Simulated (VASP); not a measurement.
# Pt (P6_3/mmc) in VASP: single point with PBE

Aim: the single point of Pt with PBE.

Everything below comes from runs of VASP 6.6.1. Logs are shortened: lines on timing, memory, paths and dates and some standing lists are left out, and cuts for length are marked.

**1. The cell of the first run**

The structure is hexagonal, space group P6_3/mmc (No. 194). The conventional cell has a = 2.776 Å, b = 2.776 Å, c = 4.719 Å, α = 90.00°, β = 90.00°, γ = 120.00°. Within 3.7 Å of Pt (site symmetry -6m2) lie 12 Pt at 2.78 to 2.85 Å.

This isn't the form of Pt at room conditions, which is fcc.

**2. Single point, PBE**

Contents of INCAR:

```
SYSTEM = Pt
PREC = Accurate ; ENCUT = 500
EDIFF = 1E-6 ; ISMEAR = 0
SIGMA = 0.05 ; LREAL = .False.
LASPH = .True. ; NELM = 120
ALGO = Normal ; ISIF = 2
LWAVE = .False. ; LCHARG = .False.
GGA = PE ; NBANDS = 17
GGA_COMPAT = .False.
```

Contents of KPOINTS:

```
Automatic mesh
0
Gamma
  8 8 4
  0 0 0
```

Contents of POSCAR:

```
Pt
1.0
    2.7760805625      0.0000000000      0.0000000000
   -1.3880402812      2.4041562901      0.0000000000
    0.0000000000      0.0000000000      4.7194210032
Pt
2
Direct
    0.3333333333      0.6666666667      0.7500000000
    0.6666666667      0.3333333333      0.2500000000
```

Potentials or basis: VASP PAW PBE potentials, release 64 (Pt).

The run is started by

```console
$ cat potpaw_PBE.64/Pt/POTCAR > POTCAR
$ mpirun -np 1 vasp_std > vasp.out
```

OUTCAR:

```text
SYSTEM = Pt
   PREC = Accurate
   ENCUT = 500
   EDIFF = 1E-6
   ISMEAR = 0
   LREAL = .False.
   LASPH = .True.
   NELM = 120
   ISIF = 2
   GGA = PE

 ion  position               nearest neighbor table
   1  0.333  0.667  0.750-   2 2.85   2 2.85   2 2.85   2 2.85   2 2.85   2 2.85
   2  0.667  0.333  0.250-   1 2.85   1 2.85   1 2.85   1 2.85   1 2.85   1 2.85

  LATTYP: Found a hexagonal cell.
 ALAT       =     2.7760805625
 C/A-ratio  =     1.7000302754

  Lattice vectors:

 A1 = (   2.7760805625,   0.0000000000,   0.0000000000)
 A2 = (  -1.3880402812,   2.4041562901,   0.0000000000)
 A3 = (   0.0000000000,   0.0000000000,   4.7194210032)

Analysis of symmetry for initial positions (statically):
=====================================================================
 Subroutine PRICEL returns:
 Original cell was already a primitive cell.

 Routine SETGRP: Setting up the symmetry group for a
 hexagonal supercell.

 Subroutine GETGRP returns: Found 24 space group operations
 (whereof 12 operations were pure point group operations)
 out of a pool of 24 trial point group operations.

The static configuration has the point symmetry D_3d.
 The point group associated with its full space group is D_6h.

Analysis of symmetry for dynamics (positions and initial velocities):
=====================================================================
 Subroutine PRICEL returns:
 Original cell was already a primitive cell.

 Routine SETGRP: Setting up the symmetry group for a
 hexagonal supercell.

 Subroutine GETGRP returns: Found 24 space group operations
 (whereof 12 operations were pure point group operations)
 out of a pool of 24 trial point group operations.

The dynamic configuration has the point symmetry D_3d.
 The point group associated with its full space group is D_6h.

 Subroutine INISYM returns: Found 24 space group operations
 (whereof 12 operations are pure point group operations),
 and found     1 'primitive' translations

----------------------------------------------------------------------------------------

                                     Primitive cell

  volume of cell :      31.4980

  direct lattice vectors                    reciprocal lattice vectors
     2.776080562  0.000000000  0.000000000     0.360220094  0.207973168  0.000000000
    -1.388040281  2.404156290  0.000000000     0.000000000  0.415946336  0.000000000
     0.000000000  0.000000000  4.719421003     0.000000000  0.000000000  0.211890399

  length of vectors
     2.776080562  2.776080562  4.719421003     0.415946336  0.415946336  0.211890399

  position of ions in fractional coordinates (direct lattice)
     0.333333333  0.666666667  0.750000000
     0.666666667  0.333333333  0.250000000

  ion indices of the primitive-cell ions
   primitive index   ion index
                 1           1
                 2           2

----------------------------------------------------------------------------------------

 KPOINTS: Automatic mesh

Automatic generation of k-mesh.
 Grid dimensions read from file:
 generate k-points for:    8    8    4

 Generating k-lattice:

  Cartesian coordinates                     Fractional coordinates (reciprocal lattice)
     0.045027512  0.025996646  0.000000000     0.125000000  0.000000000  0.000000000
     0.000000000  0.051993292  0.000000000     0.000000000  0.125000000  0.000000000
     0.000000000  0.000000000  0.052972600     0.000000000  0.000000000  0.250000000

  Length of vectors
     0.051993292  0.051993292  0.052972600

  Shift w.r.t. Gamma in fractional coordinates (k-lattice)
     0.000000000  0.000000000  0.000000000

 Subroutine IBZKPT returns following result:
 ===========================================

 Found     30 irreducible k-points:

 Following reciprocal coordinates:
            Coordinates               Weight
  0.000000  0.000000  0.000000      1.000000
  0.125000 -0.000000  0.000000      6.000000
  0.250000 -0.000000  0.000000      6.000000
  0.375000 -0.000000  0.000000      6.000000
  0.500000 -0.000000  0.000000      3.000000
  0.125000  0.125000  0.000000      6.000000
[... 16 lines left out ...]
  0.250000 -0.000000  0.500000      6.000000
  0.375000 -0.000000  0.500000      6.000000
 [... further k-points ...]
   k-points           NKPTS =     30   k-points in BZ     NKDIM =     30   number of bands    NBANDS=     17
   number of dos      NEDOS =    301   number of ions     NIONS =      2
   total plane-waves  NPLWV =  14400
   dimension x,y,z NGX =    20 NGY =   20 NGZ =   36
   dimension x,y,z NGXF=    40 NGYF=   40 NGZF=   72
   ions per type =               2
   NGX,Y,Z   is equivalent  to a cutoff of  11.98, 11.98, 12.68 a.u.
   NGXF,Y,Z  is equivalent  to a cutoff of  23.95, 23.95, 25.36 a.u.
 SYSTEM =  Pt
   PREC   = accura    normal or accurate (medium, high low for compatibility)
   ISTART =      0    job   : 0-new  1-cont  2-samecut
   ICHARG =      2    charge: 1-file 2-atom 10-const
   ISPIN  =      1    spin polarized calculation?
   LNONCOLLINEAR =      F non collinear calculations
   LSORBIT =      F    spin-orbit coupling
   LASPH  =      T    aspherical Exc in radial PAW
   ENCUT  =  500.0 eV  36.75 Ry    6.06 a.u.   5.06  5.06  8.60*2*pi/ulx,y,z
   NELM   =    120;   NELMIN=  2; NELMDL= -5     # of ELM steps
   EDIFF  = 0.1E-05   stopping-criterion for ELM
   LREAL  =      F    real-space projection
   EDIFFG = 0.1E-04   stopping-criterion for IOM
   NSW    =      0    number of steps for IOM
   IBRION =     -1    ionic relax: 0-MD 1-quasi-New 2-CG
   NFREE  =      0    steps in history (QN), initial steepest desc. (CG)
   ISIF   =      2    stress and relaxation
   ISYM   =      2    0-nonsym 1-usesym 2-fastsym
   POTIM  = 0.5000    time-step for ionic-motion
   TEBEG  =    0.0;   TEEND  =   0.0 temperature during run
   PSTRESS=    0.0 pullay stress
   NELECT =      20.0000    total number of electrons
   NUPDOWN=      -1.0000    fix difference up-down
   EMIN   =  10.00;   EMAX   =-10.00  energy-range for DOS
   EFERMI =   0.00;   METHOD = LEGACY
   ISMEAR =     0;   SIGMA  =   0.05  broadening in eV -4-tet -1-fermi 0-gaus
   EFERMI_NEDOS =   21; number of points for ismear=-14 and -15
   IALGO  =     38    algorithm
   IMIX   =      4    mixing-type and parameters
     AMIX     =   0.40;   BMIX     =  1.00
     AMIX_MAG =   1.60;   BMIX_MAG =  1.00
  volume/ion in A,a.u.               =      15.75       106.28
  Fermi-wavevector in a.u.,A,eV,Ry     =   1.407096  2.659026 26.938428  1.979919
  Thomas-Fermi vector in A             =   2.529390
   LORBIT       =      0    0 simple, 1 ext, 2 COOP (PROOUT), +10 PAW based schemes
   GGA     = PE    functional components
   LHFCALC =     F    Hartree Fock is set to
   AEXX    =    0.0000 exact exchange contribution
   IVDW    =     0    specifies the selected vdW correction
   LEPSILON=     F    determine dielectric tensor
   LRPA    =     F    only Hartree local field effects (RPA)
 non-spin polarized calculation
 Gauss-broadening in eV      SIGMA  =   0.05
  energy-cutoff  :      500.00
  volume of cell :       31.50
 maximum number of plane-waves:       815
   NGX = 11   NGY = 11   NGZ = 17

 number of electron      20.0000000 magnetization

 Free energy of the ion-electron system (eV)
  ---------------------------------------------------
  ext. energy  EPLUGINS =         0.00000000
  ---------------------------------------------------
  free energy    TOTEN  =       -12.04390912 eV

  energy without entropy =      -12.03824801  energy(sigma->0) =      -12.04107857

 E-fermi :  10.3946     XC(G=0): -13.2291

 val. band max:       10.3526718301   @ k =   0.2500   0.1250   0.0000
 cond. band min:      10.4031523487   @ k =   0.3750  -0.0000   0.2500
 fundamental gap:      0.0504805186
 Fermi energy:        10.3945945618

 k-point     1 :       0.0000    0.0000    0.0000
  band No.  band energies     occupation
      1       0.7116      2.00000
      2       3.4400      2.00000
      3       6.6256      2.00000
      4       7.0227      2.00000
      5       7.0227      2.00000
      6       7.4220      2.00000
[... 9 lines left out ...]
     16      27.7639      0.00000
     17      31.2013      0.00000

 k-point     2 :       0.1250   -0.0000    0.0000
  band No.  band energies     occupation
      1       1.2563      2.00000
      2       3.9138      2.00000
      3       6.4130      2.00000
      4       7.0811      2.00000
      5       7.3034      2.00000
      6       7.4401      2.00000
[... 9 lines left out ...]
     16      27.9055      0.00000
     17      29.1209      0.00000

 k-point     3 :       0.2500   -0.0000    0.0000
  band No.  band energies     occupation
      1       2.6427      2.00000
      2       4.6165      2.00000
      3       6.0978      2.00000
      4       6.3034      2.00000
      5       6.7094      2.00000
      6       7.7251      2.00000
[... 9 lines left out ...]
     16      26.5632      0.00000
     17      28.7953      0.00000

 k-point     4 :       0.3750   -0.0000    0.0000
  band No.  band energies     occupation
      1       3.8333      2.00000
      2       4.3288      2.00000
      3       5.0833      2.00000
      4       6.8400      2.00000
      5       7.3157      2.00000
      6       7.3274      2.00000
[... 9 lines left out ...]
     16      23.8872      0.00000
     17      24.7214      0.00000
[... 343 lines left out ...]
      1       3.0471      2.00000
      2       3.0471      2.00000
      3       6.2008      2.00000
      4       6.2008      2.00000
      5       6.8938      2.00000
      6       6.8938      2.00000
[... 9 lines left out ...]
     16      26.4452      0.00000
     17      28.8378      0.00000

 k-point    23 :       0.2500   -0.0000    0.5000
  band No.  band energies     occupation
      1       3.9864      2.00000
      2       3.9864      2.00000
      3       5.7790      2.00000
      4       5.7790      2.00000
      5       6.9767      2.00000
      6       6.9767      2.00000
[... 9 lines left out ...]
     16      25.1418      0.00000
     17      28.9383      0.00000

 k-point    24 :       0.3750   -0.0000    0.5000
  band No.  band energies     occupation
      1       4.0377      2.00000
      2       4.0377      2.00000
      3       5.4394      2.00000
      4       5.4394      2.00000
      5       8.5478      2.00000
      6       8.5478      2.00000
[... 9 lines left out ...]
     16      24.8053      0.00000
     17      27.0114      0.00000

 [... further k-points ...]

------------------------ aborting loop because EDIFF is reached ----------------------------------------

  FORCE on cell =-STRESS in cart. coord.  units (eV):
  Direction    XX          YY          ZZ          XY          YZ          ZX
  --------------------------------------------------------------------------------------
  -------------------------------------------------------------------------------------
  Total       -0.0978245     -0.0978245     -0.0930461     -0.0000000      0.0000000      0.0000000
  in kB       -4.9759333     -4.9759333     -4.7328800     -0.0000000      0.0000000      0.0000000
  external PRESSURE =      -4.8949155 kB  Pullay stress =       0.0000000 kB

 VOLUME and BASIS-vectors are now :
 -----------------------------------------------------------------------------
  energy-cutoff  :      500.00
  volume of cell :       31.50
      direct lattice vectors                 reciprocal lattice vectors
     2.776080562  0.000000000  0.000000000     0.360220094  0.207973168  0.000000000
    -1.388040281  2.404156290  0.000000000     0.000000000  0.415946336  0.000000000
     0.000000000  0.000000000  4.719421003     0.000000000  0.000000000  0.211890399

 POSITION                                       TOTAL-FORCE (eV/Angst)
 -----------------------------------------------------------------------------------
     -0.00000      1.60277      3.53957        -0.000000      0.000000      0.000000
      1.38804      0.80139      1.17986         0.000000     -0.000000     -0.000000
 -----------------------------------------------------------------------------------
    total drift:                               -0.000000      0.000000     -0.000000

  FREE ENERGIE OF THE ION-ELECTRON SYSTEM (eV)
  ---------------------------------------------------
  free  energy   TOTEN  =       -12.0439091247 eV

  energy  without entropy=      -12.0382480060  energy(sigma->0) =      -12.04107857
```

Wall time 14 s (1 thread of Intel Xeon 8481C, shared host); peak memory 0.14 GiB.

Results:

```yaml
Free_energy: -12.0439 eV
Pressure: -0.5 GPa
Band_gap_on_the_k_mesh: zero (bands 10 and 11 overlap by 1.27 eV)
```

Caveat: spin-orbit coupling is left out, which moves the levels of the heavy elements.

The gap in the log of VASP goes by the Fermi energy; the results here count the filled bands.